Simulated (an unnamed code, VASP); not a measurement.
## Two plane-wave programs on BP

The input POSCAR:

```
BP
1.0
    0.0000000000      2.2690000000      2.2690000000
    2.2690000000      0.0000000000      2.2690000000
    2.2690000000      2.2690000000      0.0000000000
B P
1 1
Direct
    0.0000000000      0.0000000000      0.0000000000
    0.2500000000      0.2500000000      0.2500000000
```

File INCAR.step1:

```
PREC = Accurate ; ENCUT = 600
EDIFF = 1E-5 ; ISMEAR = 0
SIGMA = 0.02 ; LREAL = False
LASPH = True ; NELM = 60
ALGO = Normal ; LWAVE = True
LCHARG = False ; GGA = PE
NBANDS = 11
```

Contents of INCAR.step2:

```
PREC = Accurate ; ENCUT = 600
EDIFF = 1E-6 ; ISMEAR = 0
SIGMA = 0.02 ; LREAL = False
LASPH = True ; NELM = 60
ALGO = Normal ; ISIF = 3
LWAVE = False ; LCHARG = False
GGA = PE ; LHFCALC = True
HFSCREEN = 0.2079 ; PRECFOCK = Normal
IBRION = 2 ; NSW = 100
EDIFFG = -0.005 ; ISTART = 1
```

File KPOINTS:

```
Automatic mesh
0
Gamma
  6 6 6
```

Input for the unnamed code:

```yaml
crystal:
  lattice:
    - [0.0, 2.269, 2.269]
    - [2.269, 0.0, 2.269]
    - [2.269, 2.269, 0.0]
  atoms:
    - { symbol: B, position: [0.0, 0.0, 0.0] }
    - { symbol: P, position: [0.25, 0.25, 0.25] }
basis:
  ecutwfc: 420
kpoints:
  mp_grid: { grid: [6, 6, 6] }
hamiltonian:
  xc: hse06
scf:
  occupations: { method: gaussian, width: 0.02 }
output:
  forces: true
  stress: true
  eigenvalues: true
  write_density: true
  write_potential: true
  elf: true
  volumetric_format: npy
relax:
  adjacent_minimum: "off"
  f_tol: 0.005
  max_steps: 80
  cell: { stress_tol: 0.05 }
```

Alike in both runs: task relaxation of cell and atoms; functional HSE06; k mesh 6 × 6 × 6; occupations gaussian, width 0.02 eV; no spin polarisation.

|  | VASP | unnamed code |
| --- | --- | --- |
| version | VASP 6.6.1 | unnamed code |
| potentials or method | VASP PAW PBE potentials, release 64 (B, P) | scalar-relativistic, plane waves, PAW |
| plane-wave cutoff (eV) | 600 | 420 |
| valence electrons in the cell | 8 | 8 |

```tsv
	VASP	unnamed code	unnamed code less VASP
gap on the k mesh at the Fermi level, each at its own relaxed structure (eV)	2.04	2.05	+0.011
relaxed volume (Å³/atom)	11.54	11.58	+0.037
relaxed length of the cell vector where the two differ most in proportion (Å)	3.196	3.200	+0.0034
```

How long it took:

|  | unnamed code | VASP |
| --- | --- | --- |
| wall time | 11 s | not given |
| run on | 4 threads | 1 core |
| processor | Arm Neoverse V1 | Intel Xeon 6975P-C (Granite Rapids) |
| launch command | `dft run input.yaml --threads 4 --pin off --max-ram 10240MiB --backend cpu --events-out ev --progress --plain --runs-dir out` | `mpirun -np 1 vasp_std > vasp.out` |

Each time is that of a single run on a shared host, so it is rough. The unnamed code's time covers its whole relaxation, of 4 steps. The unnamed code was a development build. These times show the scale of the cost.
